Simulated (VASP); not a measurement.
# ZrH5 (F-43m) in VASP: further runs

ZrH5 is run at these levels: PBE; tasks: single point.

Program: VASP 6.6.1. These are calculated values, not measurements. Logs are shortened: lines on timing, memory, paths and dates and some standing lists are left out, and cuts for length are marked.

## 1. The cell of the first run

It takes space group F-43m (No. 216, cubic). Conventional cell: a = 5.165 Å, b = 5.165 Å, c = 5.165 Å, α = 90.00°, β = 90.00°, γ = 90.00°. Zr (site symmetry -43m) has 16 H at 2.14 to 2.24 Å within 2.8 Å. Within 2.8 Å of H (site symmetry -43m) lie 12 H at 2.14 Å and 4 Zr at 2.24 Å. Within 2.4 Å of H (site symmetry 3m) lie 9 H at 1.80 to 2.14 Å and 3 Zr at 2.14 Å.

The cell was built from a structure type or drawn by symmetry, and may not be a known phase.

## 2. Single point, PBE

Contents of INCAR:

```
SYSTEM = ZrH5
PREC     = Accurate       ! precision mode
ENCUT    = 500            ! plane-wave cutoff, eV
EDIFF    = 1E-6           ! SCF threshold, eV
ISMEAR   = 0              ! smearing method
SIGMA    = 0.2            ! smearing width, eV
LREAL    = .False.        ! projectors in reciprocal space
LASPH    = .True.         ! aspherical terms in the spheres
NELM     = 120            ! most SCF steps
ALGO     = Normal         ! electronic algorithm
ISIF     = 2              ! what is computed and relaxed
LWAVE    = .False.        ! write WAVECAR
LCHARG   = .False.        ! write CHGCAR
GGA      = PE             ! functional
NBANDS   = 18             ! bands
GGA_COMPAT= .False.
```

Contents of KPOINTS:

```
regular mesh
0
Gamma
  5 5 5
  0 0 0
```

Contents of POSCAR:

```
ZrH5
1.0
    0.0000000000      2.5822708427      2.5822708427
    2.5822708427      0.0000000000      2.5822708427
    2.5822708427      2.5822708427      0.0000000000
Zr H
1 5
Direct
    0.0000000000      0.0000000000      0.0000000000
    0.7500000000      0.7500000000      0.7500000000
    0.3767539261      0.3767539261      0.8697382217
    0.3767539261      0.8697382217      0.3767539261
    0.8697382217      0.3767539261      0.3767539261
    0.3767539261      0.3767539261      0.3767539261
```

Potentials or basis: VASP PAW PBE potentials, release 64 (Zr_sv, H).

Run with:

```console
$ cat potpaw_PBE.64/Zr_sv/POTCAR potpaw_PBE.64/H/POTCAR > POTCAR
$ mpirun -np 1 vasp_std > vasp.out
```

OUTCAR:

```text
SYSTEM = ZrH5
   PREC = Accurate
   ENCUT = 500
   EDIFF = 1E-6
   ISMEAR = 0
   LREAL = .False.
   LASPH = .True.
   NELM = 120
   ISIF = 2
   GGA = PE

 ion  position               nearest neighbor table
   1  0.000  0.000  0.000-   3 2.14   4 2.14   5 2.14   6 2.14   6 2.14   6 2.14   3 2.14   5 2.14
                             4 2.14   3 2.14   4 2.14   5 2.14   2 2.24   2 2.24   2 2.24   2 2.24
   2  0.750  0.750  0.750-   1 2.24   1 2.24   1 2.24   1 2.24
   3  0.377  0.377  0.870-   1 2.14   1 2.14   1 2.14
   4  0.377  0.870  0.377-   1 2.14   1 2.14   1 2.14
   5  0.870  0.377  0.377-   1 2.14   1 2.14   1 2.14
   6  0.377  0.377  0.377-   1 2.14   1 2.14   1 2.14

  LATTYP: Found a face centered cubic cell.
 ALAT       =     5.1645416854

  Lattice vectors:

 A1 = (   0.0000000000,   2.5822708427,   2.5822708427)
 A2 = (   2.5822708427,   0.0000000000,   2.5822708427)
 A3 = (   2.5822708427,   2.5822708427,   0.0000000000)

Analysis of symmetry for initial positions (statically):
=====================================================================
 Subroutine PRICEL returns:
 Original cell was already a primitive cell.

 Routine SETGRP: Setting up the symmetry group for a
 face centered cubic supercell.

 Subroutine GETGRP returns: Found 24 space group operations
 (whereof 24 operations were pure point group operations)
 out of a pool of 48 trial point group operations.

The static configuration has the point symmetry T_d .

Analysis of symmetry for dynamics (positions and initial velocities):
=====================================================================
 Subroutine PRICEL returns:
 Original cell was already a primitive cell.

 Routine SETGRP: Setting up the symmetry group for a
 face centered cubic supercell.

 Subroutine GETGRP returns: Found 24 space group operations
 (whereof 24 operations were pure point group operations)
 out of a pool of 48 trial point group operations.

The dynamic configuration has the point symmetry T_d .

 Subroutine INISYM returns: Found 24 space group operations
 (whereof 24 operations are pure point group operations),
 and found     1 'primitive' translations

----------------------------------------------------------------------------------------

                                     Primitive cell

  volume of cell :      34.4378

  direct lattice vectors                    reciprocal lattice vectors
     0.000000000  2.582270843  2.582270843    -0.193628024  0.193628024  0.193628024
     2.582270843  0.000000000  2.582270843     0.193628024 -0.193628024  0.193628024
     2.582270843  2.582270843  0.000000000     0.193628024  0.193628024 -0.193628024

  length of vectors
     3.651882447  3.651882447  3.651882447     0.335373575  0.335373575  0.335373575

  position of ions in fractional coordinates (direct lattice)
     0.000000000  0.000000000  0.000000000
     0.750000000  0.750000000  0.750000000
     0.376753926  0.376753926  0.869738222
     0.376753926  0.869738222  0.376753926
     0.869738222  0.376753926  0.376753926
     0.376753926  0.376753926  0.376753926

  ion indices of the primitive-cell ions
   primitive index   ion index
                 1           1
                 2           2
                 3           3
                 4           4
                 5           5
                 6           6

----------------------------------------------------------------------------------------

 KPOINTS: regular mesh

Automatic generation of k-mesh.
 Grid dimensions read from file:
 generate k-points for:    5    5    5

 Generating k-lattice:

  Cartesian coordinates                     Fractional coordinates (reciprocal lattice)
    -0.038725605  0.038725605  0.038725605     0.200000000  0.000000000  0.000000000
     0.038725605 -0.038725605  0.038725605     0.000000000  0.200000000  0.000000000
     0.038725605  0.038725605 -0.038725605     0.000000000  0.000000000  0.200000000

  Length of vectors
     0.067074715  0.067074715  0.067074715

  Shift w.r.t. Gamma in fractional coordinates (k-lattice)
     0.000000000  0.000000000  0.000000000

 Subroutine IBZKPT returns following result:
 ===========================================

 Found     10 irreducible k-points:

 Following reciprocal coordinates:
            Coordinates               Weight
  0.000000  0.000000  0.000000      1.000000
  0.200000  0.000000  0.000000      8.000000
  0.400000  0.000000  0.000000      8.000000
  0.200000  0.200000  0.000000      6.000000
  0.400000  0.200000  0.000000     24.000000
 -0.400000  0.200000  0.000000     24.000000
 -0.200000  0.200000  0.000000     12.000000
  0.400000  0.400000  0.000000      6.000000
 -0.400000  0.400000  0.000000     12.000000
 -0.400000  0.400000  0.200000     24.000000
   k-points           NKPTS =     10   k-points in BZ     NKDIM =     10   number of bands    NBANDS=     18
   number of dos      NEDOS =    301   number of ions     NIONS =      6
   total plane-waves  NPLWV =  21952
   dimension x,y,z NGX =    28 NGY =   28 NGZ =   28
   dimension x,y,z NGXF=    56 NGYF=   56 NGZF=   56
   ions per type =               1   5
   NGX,Y,Z   is equivalent  to a cutoff of  12.75, 12.75, 12.75 a.u.
   NGXF,Y,Z  is equivalent  to a cutoff of  25.49, 25.49, 25.49 a.u.
 SYSTEM =  ZrH5
   PREC   = accura    normal or accurate (medium, high low for compatibility)
   ISTART =      0    job   : 0-new  1-cont  2-samecut
   ICHARG =      2    charge: 1-file 2-atom 10-const
   ISPIN  =      1    spin polarized calculation?
   LNONCOLLINEAR =      F non collinear calculations
   LSORBIT =      F    spin-orbit coupling
   LASPH  =      T    aspherical Exc in radial PAW
   ENCUT  =  500.0 eV  36.75 Ry    6.06 a.u.   6.66  6.66  6.66*2*pi/ulx,y,z
   NELM   =    120;   NELMIN=  2; NELMDL= -5     # of ELM steps
   EDIFF  = 0.1E-05   stopping-criterion for ELM
   LREAL  =      F    real-space projection
   EDIFFG = 0.1E-04   stopping-criterion for IOM
   NSW    =      0    number of steps for IOM
   IBRION =     -1    ionic relax: 0-MD 1-quasi-New 2-CG
   NFREE  =      0    steps in history (QN), initial steepest desc. (CG)
   ISIF   =      2    stress and relaxation
   ISYM   =      2    0-nonsym 1-usesym 2-fastsym
   POTIM  = 0.5000    time-step for ionic-motion
[... 11 lines left out ...]
     AMIX_MAG =   1.60;   BMIX_MAG =  1.00
  volume/ion in A,a.u.               =       5.74        38.73
  Fermi-wavevector in a.u.,A,eV,Ry     =   1.293836  2.444996 22.776323  1.674012
  Thomas-Fermi vector in A             =   2.425457
   LORBIT       =      0    0 simple, 1 ext, 2 COOP (PROOUT), +10 PAW based schemes
   GGA     = PE    functional components
   LHFCALC =     F    Hartree Fock is set to
   AEXX    =    0.0000 exact exchange contribution
   IVDW    =     0    specifies the selected vdW correction
   LEPSILON=     F    determine dielectric tensor
   LRPA    =     F    only Hartree local field effects (RPA)
 non-spin polarized calculation
 Gauss-broadening in eV      SIGMA  =   0.20
  energy-cutoff  :      500.00
  volume of cell :       34.44
 maximum number of plane-waves:       893
   NGX = 13   NGY = 13   NGZ = 13

 number of electron      16.9999999 magnetization

 Free energy of the ion-electron system (eV)
  ---------------------------------------------------
  ext. energy  EPLUGINS =         0.00000000
  ---------------------------------------------------
  free energy    TOTEN  =       -24.51608072 eV

  energy without entropy =      -24.50512312  energy(sigma->0) =      -24.51060192

 E-fermi :   7.0908     XC(G=0): -11.4591

 val. band max:        7.0539695470   @ k =   0.2000   0.0000   0.0000
 cond. band min:       7.3580135753   @ k =  -0.4000   0.4000   0.2000
 fundamental gap:      0.3040440283
 Fermi energy:         7.0907501154

 k-point     1 :       0.0000    0.0000    0.0000
  band No.  band energies     occupation
      1     -41.9660      2.00000
      2     -19.8596      2.00000
      3     -19.8596      2.00000
      4     -19.8596      2.00000
      5      -4.2916      2.00000
      6       5.3484      2.00000
[... 10 lines left out ...]
     17      22.0919      0.00000
     18      22.0919      0.00000

 k-point     2 :       0.2000    0.0000    0.0000
  band No.  band energies     occupation
      1     -41.9546      2.00000
      2     -19.9978      2.00000
      3     -19.8747      2.00000
      4     -19.8747      2.00000
      5      -3.4964      2.00000
      6       3.1781      2.00000
[... 10 lines left out ...]
     17      19.8760      0.00000
     18      19.9037      0.00000

 k-point     3 :       0.4000    0.0000    0.0000
  band No.  band energies     occupation
      1     -41.9360      2.00000
      2     -20.2119      2.00000
      3     -19.8989      2.00000
      4     -19.8989      2.00000
      5      -1.5681      2.00000
      6       0.8155      2.00000
[... 10 lines left out ...]
     17      18.3419      0.00000
     18      23.6938      0.00000

 k-point     4 :       0.2000    0.2000    0.0000
  band No.  band energies     occupation
      1     -41.9508      2.00000
      2     -19.9925      2.00000
      3     -19.9042      2.00000
      4     -19.9042      2.00000
      5      -3.2535      2.00000
      6       3.0272      2.00000
[... 10 lines left out ...]
     17      18.9362      0.00000
     18      19.3934      0.00000

 k-point     5 :       0.4000    0.2000    0.0000
  band No.  band energies     occupation
      1     -41.9346      2.00000
      2     -20.1451      2.00000
      3     -19.9497      2.00000
      4     -19.9329      2.00000
      5      -1.7611      2.00000
      6       1.5800      2.00000
[... 10 lines left out ...]
     17      18.6947      0.00000
     18      22.4849      0.00000

 k-point     6 :      -0.4000    0.2000    0.0000
  band No.  band energies     occupation
      1     -41.9284      2.00000
      2     -20.1932      2.00000
      3     -19.9999      2.00000
      4     -19.9214      2.00000
      5      -0.4863      2.00000
      6       0.4551      2.00000
[... 10 lines left out ...]
     17      20.4841      0.00000
     18      23.0325      0.00000

 k-point     7 :      -0.2000    0.2000    0.0000
  band No.  band energies     occupation
      1     -41.9408      2.00000
      2     -20.0975      2.00000
      3     -19.9610      2.00000
      4     -19.8854      2.00000
      5      -2.3349      2.00000
      6       2.2423      2.00000
[... 10 lines left out ...]
     17      20.0761      0.00000
     18      21.9371      0.00000

 k-point     8 :       0.4000    0.4000    0.0000
  band No.  band energies     occupation
      1     -41.9262      2.00000
      2     -20.1856      2.00000
      3     -19.9759      2.00000
      4     -19.9759      2.00000
      5      -1.1140      2.00000
      6       1.2596      2.00000
[... 10 lines left out ...]
     17      19.7093      0.00000
     18      23.0258      0.00000

 k-point     9 :      -0.4000    0.4000    0.0000
  band No.  band energies     occupation
      1     -41.9224      2.00000
      2     -20.1745      2.00000
      3     -20.0489      2.00000
      4     -19.9689      2.00000
      5      -0.2244      2.00000
      6       0.8418      2.00000
[... 10 lines left out ...]
     17      20.5968      0.00000
     18      22.8820      0.00000

 k-point    10 :      -0.4000    0.4000    0.2000
  band No.  band energies     occupation
      1     -41.9247      2.00000
      2     -20.1462      2.00000
      3     -20.0519      2.00000
      4     -19.9660      2.00000
      5      -0.4422      2.00000
      6       1.1470      2.00000
[... 10 lines left out ...]
     17      21.1886      0.00000
     18      22.9815      0.00000

------------------------ aborting loop because EDIFF is reached ----------------------------------------

  FORCE on cell =-STRESS in cart. coord.  units (eV):
  Direction    XX          YY          ZZ          XY          YZ          ZX
  --------------------------------------------------------------------------------------
  -------------------------------------------------------------------------------------
  Total        0.0311770      0.0311770      0.0311770      0.0000000      0.0000000     -0.0000000
  in kB        1.4504707      1.4504707      1.4504707      0.0000000      0.0000000     -0.0000000
  external PRESSURE =       1.4504707 kB  Pullay stress =       0.0000000 kB

 VOLUME and BASIS-vectors are now :
 -----------------------------------------------------------------------------
  energy-cutoff  :      500.00
  volume of cell :       34.44
      direct lattice vectors                 reciprocal lattice vectors
     0.000000000  2.582270843  2.582270843    -0.193628024  0.193628024  0.193628024
     2.582270843  0.000000000  2.582270843     0.193628024 -0.193628024  0.193628024
     2.582270843  2.582270843  0.000000000     0.193628024  0.193628024 -0.193628024

 POSITION                                       TOTAL-FORCE (eV/Angst)
 -----------------------------------------------------------------------------------
      0.00000      0.00000      0.00000         0.000000      0.000000      0.000000
      3.87341      3.87341      3.87341         0.000000      0.000000      0.000000
      3.21878      3.21878      1.94576        -0.021235     -0.021235      0.021235
      3.21878      1.94576      3.21878        -0.021235      0.021235     -0.021235
      1.94576      3.21878      3.21878         0.021235     -0.021235     -0.021235
      1.94576      1.94576      1.94576         0.021235      0.021235      0.021235
 -----------------------------------------------------------------------------------
    total drift:                                0.000000      0.000000      0.000000

  FREE ENERGIE OF THE ION-ELECTRON SYSTEM (eV)
  ---------------------------------------------------
  free  energy   TOTEN  =       -24.5160807249 eV

  energy  without entropy=      -24.5051231223  energy(sigma->0) =      -24.51060192
```

Run time: 18 s. Hardware: 1 thread of AMD EPYC, shared host; peak memory 0.12 GiB.

What came out:

```
Free energy            : -24.5161 eV
Pressure               : 0.1 GPa
Largest force          : 0.037 eV/Å
Band gap on the k mesh : zero (an odd number of electrons rules out a gap without spin polarisation)
```

Forces in eV/Å, atoms in the order of the input:
```
Zr   0.000  0.000  0.000
H    0.000  0.000  0.000
H   -0.021 -0.021  0.021
H   -0.021  0.021 -0.021
H    0.021 -0.021 -0.021
H    0.021  0.021  0.021
```

Levels at points of the mesh, in eV from the Fermi level:
| k point | band 7 | band 8 | band 9 | band 10 | band 11 | band 12 |
| --- | --- | --- | --- | --- | --- | --- |
| (0.00, 0.00, 0.00) | -1.74 | -1.74 | -0.64 | 1.50 | 1.50 | 3.57 |

Caveat: the k points lie up to 0.42 Å⁻¹ apart, too coarse for converged energies and pressures of a metal.

## 3. Single point, PBE

Contents of INCAR:

```
SYSTEM = ZrH5
  PREC = Accurate
  ENCUT = 500
  EDIFF = 1E-6
  ISMEAR = 0
  SIGMA = 0.2
  LREAL = .False.
  LASPH = .True.
  NELM = 120
  ALGO = Normal
  ISIF = 2
  LWAVE = .False.
  LCHARG = .False.
  GGA = PE
  NBANDS = 18
  GGA_COMPAT = .False.
```

KPOINTS is that of step 2.

Contents of POSCAR:

```
ZrH5
1.0
    0.0000000000      2.5835717085      2.5835717085
    2.5835717085      0.0000000000      2.5835717085
    2.5835717085      2.5835717085      0.0000000000
Zr H
1 5
Direct
    0.0000000000      0.0000000000      0.0000000000
    0.6224161782      0.1327514653      0.6224161782
    0.6224161782      0.6224161782      0.6224161782
    0.1327514653      0.6224161782      0.6224161782
    0.6224161782      0.6224161782      0.1327514653
    0.2500000000      0.2500000000      0.2500000000
```

Potentials or basis: VASP PAW PBE potentials, release 64 (Zr_sv, H).

Run with:

```console
$ cat potpaw_PBE.64/Zr_sv/POTCAR potpaw_PBE.64/H/POTCAR > POTCAR
$ mpirun -np 1 vasp_std > vasp.out
```

It took 19 s on 1 thread of AMD EPYC, shared host; peak memory 0.12 GiB.

Results (log left out):

```
Free energy            : -24.5167 eV
Pressure               : -0.2 GPa
Largest force          : 0.003 eV/Å
Band gap on the k mesh : zero (an odd number of electrons rules out a gap without spin polarisation)
```

Forces in eV/Å, atoms in the order of the input:
```
Zr   0.000  0.000  0.000
H    0.002 -0.002  0.002
H   -0.002 -0.002 -0.002
H   -0.002  0.002  0.002
H    0.002  0.002 -0.002
H    0.000  0.000  0.000
```

Levels at points of the mesh, in eV from the Fermi level:
```csv
k point,band 6,band 7,band 8,band 9,band 10,band 11,band 12,band 13
"(0.00, 0.00, 0.00)",-1.71,-1.71,-1.71,-0.61,1.51,1.51,3.54,3.54
```

Caveat: the k points lie up to 0.42 Å⁻¹ apart, too coarse for converged energies and pressures of a metal.

## 4. Single point, PBE

This run uses another cell than the first one, of 5.75 Å³/atom.

Contents of INCAR:

```
SYSTEM = ZrH5
PREC     = Accurate       ! precision mode
ENCUT    = 500            ! plane-wave cutoff, eV
EDIFF    = 1E-6           ! SCF threshold, eV
ISMEAR   = 0              ! smearing method
SIGMA    = 0.2            ! smearing width, eV
LREAL    = .False.        ! projectors in reciprocal space
LASPH    = .True.         ! aspherical terms in the spheres
NELM     = 120            ! most SCF steps
ALGO     = Normal         ! electronic algorithm
ISIF     = 2              ! what is computed and relaxed
LWAVE    = .False.        ! write WAVECAR
LCHARG   = .True.         ! write CHGCAR
GGA      = PE             ! functional
LELF     = .True.         ! ELF
LVHAR    = .True.       
NBANDS   = 18             ! bands
GGA_COMPAT= .False.
```

KPOINTS is that of step 3.

Contents of POSCAR:

```
ZrH5
1.0
    0.0000000000      2.5844037903      2.5844037903
    2.5844037903      0.0000000000      2.5844037903
    2.5844037903      2.5844037903      0.0000000000
Zr H
1 5
Direct
    0.0000000000      0.0000000000      0.0000000000
    0.1325913252      0.6224695583      0.6224695583
    0.6224695583      0.6224695583      0.6224695583
    0.6224695583      0.1325913252      0.6224695583
    0.6224695583      0.6224695583      0.1325913252
    0.2500000000      0.2500000000      0.2500000000
```

Run with:

```console
$ cat potpaw_PBE.64/Zr_sv/POTCAR potpaw_PBE.64/H/POTCAR > POTCAR
$ mpirun -np 1 vasp_std > vasp.out
```

Wall time 19 s (1 thread of AMD EPYC, shared host); peak memory 0.12 GiB.

It converged, with:

| Item | Value |
| --- | --- |
| Free energy | -24.5171 eV |
| Pressure | -0.3 GPa |
| Largest force | 0.004 eV/Å |
| Band gap on the k mesh | zero (an odd number of electrons rules out a gap without spin polarisation) |

Forces in eV/Å, atoms in the order of the input:
```
Zr   0.000  0.000  0.000
H   -0.003  0.003  0.003
H   -0.003 -0.003 -0.003
H    0.003 -0.003  0.003
H    0.003  0.003 -0.003
H    0.000  0.000  0.000
```

Levels at points of the mesh, in eV from the Fermi level:
| k point | band 7 | band 8 | band 9 | band 10 | band 11 | band 12 |
| --- | --- | --- | --- | --- | --- | --- |
| (0.00, 0.00, 0.00) | -1.71 | -1.71 | -0.61 | 1.51 | 1.51 | 3.54 |

Caveat: the k points lie up to 0.42 Å⁻¹ apart, too coarse for converged energies and pressures of a metal.

## 5. The runs side by side

| cell | gap on the mesh (eV) | pressure (GPa) |
| --- | --- | --- |
| a = 3.652 Å, angles 60.0°, 6 atoms | none | 0.1 |
| a = 3.654 Å, angles 60.0°, 6 atoms | none | -0.2 |
| a = 3.655 Å, angles 60.0°, 6 atoms | none | -0.3 |

Alike in all rows: task single point; level PBE; potentials or basis VASP PAW PBE potentials, release 64 (Zr_sv, H); no spin polarisation; k mesh 5 × 5 × 5; cutoff (eV) 500; smearing gaussian 0.2 eV.

Caveats: all runs use coarse meshes.

Total energies depend on the potentials used, so only differences within one code and one set of settings carry meaning.
